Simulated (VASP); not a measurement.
A run of VASP 6.6.1 is set up as follows.

File INCAR:

```
SYSTEM = Er4Se
PREC = Accurate
ENCUT = 500
EDIFF = 1E-6
ISMEAR = 0
SIGMA = 0.1
LREAL = .False.
LASPH = .True.
NELM = 200
ALGO = Normal
ISIF = 2
LWAVE = .False.
LCHARG = .False.
GGA = PE
NBANDS = 29
GGA_COMPAT = .False.
LMAXMIX = 6
```

File KPOINTS:

```
regular mesh
0
Gamma
  10 10 4
  0 0 0
```

File POSCAR:

```
Er4Se
1.0
    3.5039436073      0.0000000000      0.0000000000
    0.0000000000      3.5039436073      0.0000000000
    0.0000000000      0.0000000000     11.8230440838
Er Se
4 1
Direct
    0.5000000000      0.5000000000      0.6443839780
    0.5000000000      0.5000000000      0.3556160220
    0.0000000000      0.0000000000      0.1491728989
    0.0000000000      0.0000000000      0.8508271011
    0.5000000000      0.5000000000      0.0000000000
```

Potentials or basis: VASP PAW PBE potentials, release 64 (Er_3, Se), 4f in core.

Run with:

```sh
$ cat potpaw_PBE.64/Er_3/POTCAR potpaw_PBE.64/Se/POTCAR > POTCAR
$ mpirun -np 1 vasp_std > vasp.out
```

(1) Predict the band gap on the k mesh.

(2) What does it give for the largest force?

(3) What does it give for the pressure?

Results:

(1) zero (bands 21 and 22 overlap by 0.45 eV).

(2) 0.037 eV/Å.

(3) 0.5 GPa.

Caveat: spin-orbit coupling is left out, which moves the levels of the heavy elements; the 4f electrons are frozen in the core, so they carry no moment and show no levels; the run has no spin polarisation.

Timing: the PBE single point behind this (5 atoms in its input) took 2.8 min on one MPI rank of Intel Xeon 6975P-C (Granite Rapids). The host was shared, so the time is rough.
